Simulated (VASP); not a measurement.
Set up this calculation in VASP 6.6.1, as the native input.

```
Task                   : single point
Functional             : PBEsol
Potentials or basis    : VASP PAW PBE potentials, release 64 (Ac, Se)
Cutoff                 : 500 eV
k mesh                 : 10 × 10 × 10
Occupations            : gaussian, width 0.05 eV
Spin                   : no spin polarisation
Dipole correction      : no
Further INCAR settings : ALGO = Normal; EDIFF = 1e-06; NBANDS = 16
```

The structure of AcSe lies in POSCAR:

```
AcSe
1.0
    0.0000000000      3.1571268150      3.1571268150
    3.1571268150      0.0000000000      3.1571268150
    3.1571268150      3.1571268150      0.0000000000
Ac Se
1 1
Direct
    0.5000000000      0.5000000000      0.5000000000
    0.0000000000      0.0000000000      0.0000000000
```

These files were run (other wordings do the same):

INCAR

```
  ALGO = Normal
  EDIFF = 1E-6
  ENCUT = 500
  GGA = PS
  GGA_COMPAT = False
  ISIF = 2
  ISMEAR = 0
  LASPH = True
  LCHARG = True
  LELF = True
  LMAXMIX = 6
  LREAL = False
  LVHAR = True
  LWAVE = False
  NBANDS = 16
  NELM = 200
  PREC = Accurate
  SIGMA = 0.05
```

KPOINTS

```
k-points
0
Gamma
  10 10 10
```

Potentials or basis: VASP PAW PBE potentials, release 64 (Ac, Se).

The run is started by

```bash
$ cat potpaw_PBE.64/Ac/POTCAR potpaw_PBE.64/Se/POTCAR > POTCAR
$ mpirun -np 1 vasp_std > vasp.out
```

It gave:

```json
{"Pressure": "-2.6 GPa", "Band gap on the k mesh": "zero (an odd number of electrons rules out a gap without spin polarisation)"}
```

Caveat: the PAW data sets were made with another functional, which shifts forces and pressure a little; spin-orbit coupling is left out, which moves the levels of the heavy elements; an odd number of electrons without spin polarisation forces a metal; a magnetic or distorted state may lie lower.

Wall time 51 s on 1 thread of Intel Xeon 8259CL, on a shared host, peak memory 0.25 GiB.
